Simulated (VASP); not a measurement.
# Ni (Fm-3m) in VASP: notebook

The runs below take Ni through single point, with PBE.

All numbers are computed with VASP 6.6.1; they aren't measurements. Logs are shortened: lines on timing, memory, paths and dates and some standing lists are left out, and cuts for length are marked.

## 1. The cell of the first run

Symmetry: Fm-3m, No. 225, cubic system. Conventional cell: a = 3.535 Å, b = 3.535 Å, c = 3.535 Å, α = 90.00°, β = 90.00°, γ = 90.00°. Ni (site symmetry m-3m) has 12 Ni at 2.50 Å within 3.3 Å.

## 2. Single point, PBE

INCAR

```
PREC = Accurate
ENCUT = 520
EDIFF = 1E-7
ISMEAR = 0
SIGMA = 0.1
LREAL = F
LASPH = T
NELM = 100
ALGO = Normal
ISIF = 2
LWAVE = F
LCHARG = F
GGA = PE
NBANDS = 17
```

KPOINTS

```
regular mesh
0
Gamma
  13 13 13
```

POSCAR

```
Ni
1.0
    3.5347000000      1.7673500000      1.7673500000
    1.7673500000      3.5347000000      1.7673500000
    1.7673500000      1.7673500000      3.5347000000
Ni
2
Direct
    0.0000000000      0.0000000000      0.0000000000
    0.5000000000      0.5000000000      0.5000000000
```

Potentials or basis: VASP PAW PBE potentials, release 64 (Ni).

The run is started by

```
$ cat potpaw_PBE.64/Ni/POTCAR > POTCAR
$ mpirun -np 1 vasp_std > vasp.out
```

OUTCAR:

```text
PREC = Accurate
   ENCUT = 520
   EDIFF = 1E-7
   ISMEAR = 0
   LREAL = F
   LASPH = T
   NELM = 100
   ISIF = 2
   GGA = PE

 ion  position               nearest neighbor table
   1  0.000  0.000  0.000-   2 2.50   2 2.50   2 2.50   2 2.50   2 2.50   2 2.50
   2  0.500  0.500  0.500-   1 2.50   1 2.50   1 2.50   1 2.50   1 2.50   1 2.50

  LATTYP: Found a trigonal (rhomboedric) cell.
 ALAT       =     4.3291056969
 COS(alpha) =     0.8333333333

  Lattice vectors:

 A1 = (   3.5347000000,   1.7673500000,   1.7673500000)
 A2 = (   1.7673500000,   3.5347000000,   1.7673500000)
 A3 = (   1.7673500000,   1.7673500000,   3.5347000000)

Analysis of symmetry for initial positions (statically):
=====================================================================
 Subroutine PRICEL returns following result:

  LATTYP: Found a face centered cubic cell.
 ALAT       =     3.5347000000

  Lattice vectors:

 A1 = (   0.0000000000,  -1.7673500000,   1.7673500000)
 A2 = (  -1.7673500000,  -0.0000000000,   1.7673500000)
 A3 = (  -1.7673500000,  -1.7673500000,   0.0000000000)

   2 primitive cells build up your supercell.

 Routine SETGRP: Setting up the symmetry group for a
 trigonal (rhombohedral) supercell.

 Subroutine GETGRP returns: Found 12 space group operations
 (whereof 12 operations were pure point group operations)
 out of a pool of 12 trial point group operations.

The static configuration has the point symmetry D_3d.

Analysis of symmetry for dynamics (positions and initial velocities):
=====================================================================
 Subroutine PRICEL returns following result:

  LATTYP: Found a face centered cubic cell.
 ALAT       =     3.5347000000

  Lattice vectors:

 A1 = (   0.0000000000,  -1.7673500000,   1.7673500000)
 A2 = (  -1.7673500000,  -0.0000000000,   1.7673500000)
 A3 = (  -1.7673500000,  -1.7673500000,   0.0000000000)

   2 primitive cells build up your supercell.

 Routine SETGRP: Setting up the symmetry group for a
 trigonal (rhombohedral) supercell.

 Subroutine GETGRP returns: Found 12 space group operations
 (whereof 12 operations were pure point group operations)
 out of a pool of 12 trial point group operations.

The dynamic configuration has the point symmetry D_3d.

 Subroutine INISYM returns: Found 12 space group operations
 (whereof 12 operations are pure point group operations),
 and found     2 'primitive' translations

----------------------------------------------------------------------------------------

                                     Primitive cell

  volume of cell :      11.0407

  direct lattice vectors                    reciprocal lattice vectors
     0.000000000 -1.767350000  1.767350000     0.282909441 -0.282909441  0.282909441
    -1.767350000 -0.000000000  1.767350000    -0.282909441  0.282909441  0.282909441
    -1.767350000 -1.767350000  0.000000000    -0.282909441 -0.282909441 -0.282909441

  length of vectors
     2.499410339  2.499410339  2.499410339     0.490013525  0.490013525  0.490013525

  position of ions in fractional coordinates (direct lattice)
     0.000000000  0.000000000  0.000000000

  ion indices of the primitive-cell ions
   primitive index   ion index
                 1           1

----------------------------------------------------------------------------------------

 KPOINTS: regular mesh

Automatic generation of k-mesh.
 Grid dimensions read from file:
 generate k-points for:   13   13   13

 Generating k-lattice:

  Cartesian coordinates                     Fractional coordinates (reciprocal lattice)
     0.032643397 -0.010881132 -0.010881132     0.076923077  0.000000000  0.000000000
    -0.010881132  0.032643397 -0.010881132     0.000000000  0.076923077  0.000000000
    -0.010881132 -0.010881132  0.032643397     0.000000000  0.000000000  0.076923077

  Length of vectors
     0.036088633  0.036088633  0.036088633

  Shift w.r.t. Gamma in fractional coordinates (k-lattice)
     0.000000000  0.000000000  0.000000000

 Subroutine IBZKPT returns following result:
 ===========================================

 Found    231 irreducible k-points:

 Following reciprocal coordinates:
            Coordinates               Weight
  0.000000  0.000000  0.000000      1.000000
  0.076923 -0.000000 -0.000000      6.000000
  0.153846 -0.000000 -0.000000      6.000000
  0.230769 -0.000000 -0.000000      6.000000
  0.307692 -0.000000 -0.000000      6.000000
  0.384615  0.000000  0.000000      6.000000
[... 16 lines left out ...]
  0.384615  0.153846  0.000000     12.000000
  0.461538  0.153846  0.000000     12.000000
 [... further k-points ...]
   k-points           NKPTS =    231   k-points in BZ     NKDIM =    231   number of bands    NBANDS=     17
   number of dos      NEDOS =    301   number of ions     NIONS =      2
   total plane-waves  NPLWV =  32768
   dimension x,y,z NGX =    32 NGY =   32 NGZ =   32
   dimension x,y,z NGXF=    64 NGYF=   64 NGZF=   64
   ions per type =               2
   NGX,Y,Z   is equivalent  to a cutoff of  12.29, 12.29, 12.29 a.u.
   NGXF,Y,Z  is equivalent  to a cutoff of  24.58, 24.58, 24.58 a.u.
 SYSTEM =  unknown system
   PREC   = accura    normal or accurate (medium, high low for compatibility)
   ISTART =      0    job   : 0-new  1-cont  2-samecut
   ICHARG =      2    charge: 1-file 2-atom 10-const
   ISPIN  =      1    spin polarized calculation?
   LNONCOLLINEAR =      F non collinear calculations
   LSORBIT =      F    spin-orbit coupling
   LASPH  =      T    aspherical Exc in radial PAW
   ENCUT  =  520.0 eV  38.22 Ry    6.18 a.u.   8.05  8.05  8.05*2*pi/ulx,y,z
   NELM   =    100;   NELMIN=  2; NELMDL= -5     # of ELM steps
   EDIFF  = 0.1E-06   stopping-criterion for ELM
   LREAL  =      F    real-space projection
   EDIFFG = 0.1E-05   stopping-criterion for IOM
   NSW    =      0    number of steps for IOM
   IBRION =     -1    ionic relax: 0-MD 1-quasi-New 2-CG
   NFREE  =      0    steps in history (QN), initial steepest desc. (CG)
   ISIF   =      2    stress and relaxation
   ISYM   =      2    0-nonsym 1-usesym 2-fastsym
   POTIM  = 0.5000    time-step for ionic-motion
   TEBEG  =    0.0;   TEEND  =   0.0 temperature during run
   PSTRESS=    0.0 pullay stress
   NELECT =      20.0000    total number of electrons
   NUPDOWN=      -1.0000    fix difference up-down
   EMIN   =  10.00;   EMAX   =-10.00  energy-range for DOS
   EFERMI =   0.00;   METHOD = LEGACY
   ISMEAR =     0;   SIGMA  =   0.10  broadening in eV -4-tet -1-fermi 0-gaus
   EFERMI_NEDOS =   21; number of points for ismear=-14 and -15
   IALGO  =     38    algorithm
   IMIX   =      4    mixing-type and parameters
     AMIX     =   0.40;   BMIX     =  1.00
     AMIX_MAG =   1.60;   BMIX_MAG =  1.00
  volume/ion in A,a.u.               =      11.04        74.51
  Fermi-wavevector in a.u.,A,eV,Ry     =   1.583953  2.993237 34.135750  2.508907
  Thomas-Fermi vector in A             =   2.683645
   LORBIT       =      0    0 simple, 1 ext, 2 COOP (PROOUT), +10 PAW based schemes
   GGA     = PE    functional components
   LHFCALC =     F    Hartree Fock is set to
   AEXX    =    0.0000 exact exchange contribution
   IVDW    =     0    specifies the selected vdW correction
   LEPSILON=     F    determine dielectric tensor
   LRPA    =     F    only Hartree local field effects (RPA)
 non-spin polarized calculation
 Gauss-broadening in eV      SIGMA  =   0.10
  energy-cutoff  :      520.00
  volume of cell :       22.08
 maximum number of plane-waves:       609
   NGX = 17   NGY = 17   NGZ = 17

 number of electron      20.0000009 magnetization

 Free energy of the ion-electron system (eV)
  ---------------------------------------------------
  ext. energy  EPLUGINS =         0.00000000
  ---------------------------------------------------
  free energy    TOTEN  =       -10.83775639 eV

  energy without entropy =      -10.79970949  energy(sigma->0) =      -10.81873294

 E-fermi :   8.9849     XC(G=0): -13.1668

 val. band max:        8.9837703608   @ k =  -0.1538  -0.3077   0.0769
 cond. band min:       8.9850476740   @ k =  -0.3077   0.3077   0.0769
 fundamental gap:      0.0012773133
 Fermi energy:         8.9849142367

 k-point     1 :       0.0000    0.0000    0.0000
  band No.  band energies     occupation
      1       0.2437      2.00000
      2       4.6505      2.00000
      3       7.1282      2.00000
      4       7.1282      2.00000
      5       7.1746      2.00000
      6       7.1746      2.00000
[... 9 lines left out ...]
     16      33.6355      0.00000
     17      33.6355      0.00000

 k-point     2 :       0.0769   -0.0000   -0.0000
  band No.  band energies     occupation
      1       0.4536      2.00000
      2       4.7810      2.00000
      3       7.0249      2.00000
      4       7.1069      2.00000
      5       7.2113      2.00000
      6       7.2294      2.00000
[... 9 lines left out ...]
     16      32.3289      0.00000
     17      32.4822      0.00000

 k-point     3 :       0.1538   -0.0000   -0.0000
  band No.  band energies     occupation
      1       1.0687      2.00000
      2       5.1371      2.00000
      3       6.7273      2.00000
      4       6.9223      2.00000
      5       7.3481      2.00000
      6       7.3695      2.00000
[... 9 lines left out ...]
     16      30.7806      0.00000
     17      31.7761      0.00000

 k-point     4 :       0.2308   -0.0000   -0.0000
  band No.  band energies     occupation
      1       2.0380      2.00000
      2       5.5912      2.00000
      3       6.3481      2.00000
      4       6.6731      2.00000
      5       6.9715      2.00000
      6       7.4611      2.00000
[... 9 lines left out ...]
     16      29.2767      0.00000
     17      31.2946      0.00000
[... 343 lines left out ...]
      1       2.7081      2.00000
      2       5.6993      2.00000
      3       6.2062      2.00000
      4       6.5902      2.00000
      5       6.6971      2.00000
      6       7.3423      2.00000
[... 9 lines left out ...]
     16      24.9103      0.00000
     17      28.2178      0.00000

 k-point    23 :       0.3846    0.1538    0.0000
  band No.  band energies     occupation
      1       3.8462      2.00000
      2       5.8608      2.00000
      3       6.3547      2.00000
      4       6.3744      2.00000
      5       6.3815      2.00000
      6       7.1186      2.00000
[... 9 lines left out ...]
     16      24.0138      0.00000
     17      25.3220      0.00000

 k-point    24 :       0.4615    0.1538    0.0000
  band No.  band energies     occupation
      1       4.8933      2.00000
      2       5.9485      2.00000
      3       6.0824      2.00000
      4       6.1721      2.00000
      5       6.6739      2.00000
      6       6.8847      2.00000
[... 9 lines left out ...]
     16      23.0462      0.00000
     17      23.5081      0.00000

 [... further k-points ...]

------------------------ aborting loop because EDIFF is reached ----------------------------------------

  FORCE on cell =-STRESS in cart. coord.  units (eV):
  Direction    XX          YY          ZZ          XY          YZ          ZX
  --------------------------------------------------------------------------------------
  -------------------------------------------------------------------------------------
  Total       -0.5121924     -0.5121924     -0.5121924      0.0054103      0.0054103      0.0054103
  in kB      -37.1634534    -37.1634534    -37.1634534      0.3925578      0.3925578      0.3925578
  external PRESSURE =     -37.1634534 kB  Pullay stress =       0.0000000 kB

 VOLUME and BASIS-vectors are now :
 -----------------------------------------------------------------------------
  energy-cutoff  :      520.00
  volume of cell :       22.08
      direct lattice vectors                 reciprocal lattice vectors
     3.534700000  1.767350000  1.767350000     0.424364161 -0.141454720 -0.141454720
     1.767350000  3.534700000  1.767350000    -0.141454720  0.424364161 -0.141454720
     1.767350000  1.767350000  3.534700000    -0.141454720 -0.141454720  0.424364161

 POSITION                                       TOTAL-FORCE (eV/Angst)
 -----------------------------------------------------------------------------------
      0.00000      0.00000      0.00000        -0.000000      0.000000      0.000000
      3.53470      3.53470      3.53470         0.000000     -0.000000     -0.000000
 -----------------------------------------------------------------------------------
    total drift:                               -0.000000      0.000000     -0.000000

  FREE ENERGIE OF THE ION-ELECTRON SYSTEM (eV)
  ---------------------------------------------------
  free  energy   TOTEN  =       -10.8377563929 eV

  energy  without entropy=      -10.7997094949  energy(sigma->0) =      -10.81873294
```

It took 2.6 min on 1 thread of Intel Xeon 8259CL, shared host; peak memory 0.22 GiB.

What came out:

| Quantity | Value |
| --- | --- |
| Free energy | -10.8378 eV |
| Pressure | -3.7 GPa |
| Band gap on the k mesh | zero (bands 10 and 11 overlap by 0.73 eV) |

Caveat: the cell stands under tension; the run has no spin polarisation.

## 3. Single point, PBE, collinear spin, antiferromagnetic start

INCAR

```
PREC = Accurate
ENCUT = 520
EDIFF = 1E-7
ISMEAR = 0
SIGMA = 0.1
LREAL = False
LASPH = True
NELM = 150
ALGO = Normal
ISIF = 2
LWAVE = False
LCHARG = True
ISPIN = 2
MAGMOM = 2 -2
LORBIT = 11
LMAXMIX = 4
GGA = PE
LELF = True
LVHAR = True
NBANDS = 21
```

KPOINTS

```
Automatic mesh
0
Gamma
  13 13 13
```

POSCAR is that of step 2.

Potentials or basis: VASP PAW PBE potentials, release 64 (Ni).

The run is started by

```
$ cat potpaw_PBE.64/Ni/POTCAR > POTCAR
$ mpirun -np 1 vasp_std > vasp.out
```

Wall time 9.2 min (1 thread of Intel Xeon 8259CL, shared host); peak memory 0.31 GiB.

The run converged, but its numbers aren't listed here, since they failed a check.

Caveat: the result breaks the symmetry of the cell; the cell stands under tension.

## 4. Single point, PBE, collinear spin, ferromagnetic start

INCAR

```
PREC = Accurate ; ENCUT = 520
EDIFF = 1E-7 ; ISMEAR = 0
SIGMA = 0.1 ; LREAL = False
LASPH = True ; NELM = 150
ALGO = Normal ; ISIF = 2
LWAVE = False ; LCHARG = False
ISPIN = 2 ; MAGMOM = 2 2
LORBIT = 11 ; LMAXMIX = 4
GGA = PE ; NBANDS = 21
```

KPOINTS

```
regular mesh
0
Gamma
  13 13 13
```

POSCAR is that of step 3.

The run is started by

```
$ cat potpaw_PBE.64/Ni/POTCAR > POTCAR
$ mpirun -np 1 vasp_std > vasp.out
```

It took 8.4 min on 1 thread of Intel Xeon 8259CL, shared host; peak memory 0.31 GiB.

It converged, with:

* Free energy: -10.9492 eV
* Pressure: -2.7 GPa
* Net moment: 1.26 μB per cell
* Site moments: Ni +0.64 μB
* Valence electrons inside the program's atomic spheres: Ni 9.28

Stress tensor (GPa, compression positive):
```
-2.69  0.08  0.08
 0.08 -2.69  0.08
 0.08  0.08 -2.69
```

Levels at points of the mesh, in eV from the Fermi level:
Spin up:
```csv
k point,band 8,band 9,band 10,band 11,band 12,band 13,band 14,band 15
"(0.00, 0.00, 0.00)",-1.25,-1.25,-0.61,-0.61,-0.27,5.55,22.09,23.59
```
Spin down:
```
           k point  band 7  band 8  band 9  band 10  band 11  band 12
(0.00, 0.00, 0.00)   -1.64   -0.66   -0.66    -0.33     0.15     0.15
```

## 5. Single point, PBE, collinear spin

INCAR

```
SYSTEM = Ni
PREC = Accurate ; ENCUT = 520
EDIFF = 1E-7 ; ISMEAR = 0
SIGMA = 0.1 ; LREAL = .False.
LASPH = .True. ; NELM = 150
ALGO = Normal ; ISIF = 2
LWAVE = .False. ; LCHARG = .False.
ISPIN = 2 ; MAGMOM = 2 0
LORBIT = 11 ; LMAXMIX = 4
GGA = PE ; NBANDS = 21
```

KPOINTS

```
Automatic mesh
0
Gamma
  13 13 13
  0 0 0
```

POSCAR is that of step 4.

The run is started by

```
$ cat potpaw_PBE.64/Ni/POTCAR > POTCAR
$ mpirun -np 1 vasp_std > vasp.out
```

It took 9.5 min on 1 thread of Intel Xeon 8259CL, shared host; peak memory 0.31 GiB.

The run converged. Its results:

| Item | Value |
| --- | --- |
| Free energy | -10.9492 eV |
| Pressure | -2.7 GPa |
| Net moment | 1.26 μB per cell |
| Site moments | Ni +0.64 μB |
| Valence electrons inside the program's atomic spheres | Ni 9.28 |

Stress tensor (GPa, compression positive):
```
-2.69  0.08  0.08
 0.08 -2.69  0.08
 0.08  0.08 -2.69
```

Levels at points of the mesh, in eV from the Fermi level:
Spin up:
```
           k point  band 8  band 9  band 10  band 11  band 12  band 13  band 14  band 15
(0.00, 0.00, 0.00)   -1.25   -1.25    -0.61    -0.61    -0.27     5.55    22.09    23.59
```
Spin down:
| k point | band 7 | band 8 | band 9 | band 10 | band 11 | band 12 |
| --- | --- | --- | --- | --- | --- | --- |
| (0.00, 0.00, 0.00) | -1.64 | -0.66 | -0.66 | -0.33 | 0.15 | 0.15 |

## 6. Overview

```tsv
spin	gap on the mesh (eV)	pressure (GPa)	moment (μB)
off	none	-3.7	-
collinear, ferromagnetic start	none	-2.7	1.26
collinear	none	-2.7	1.26
```

Alike in all rows: task single point; level PBE; potentials or basis VASP PAW PBE potentials, release 64 (Ni); cell as given; k mesh 13 × 13 × 13; cutoff (eV) 520; smearing gaussian 0.1 eV.

Caveats: the cell stands under tension (at least some runs).

Absolute energies hang on the potentials; compare differences alone.
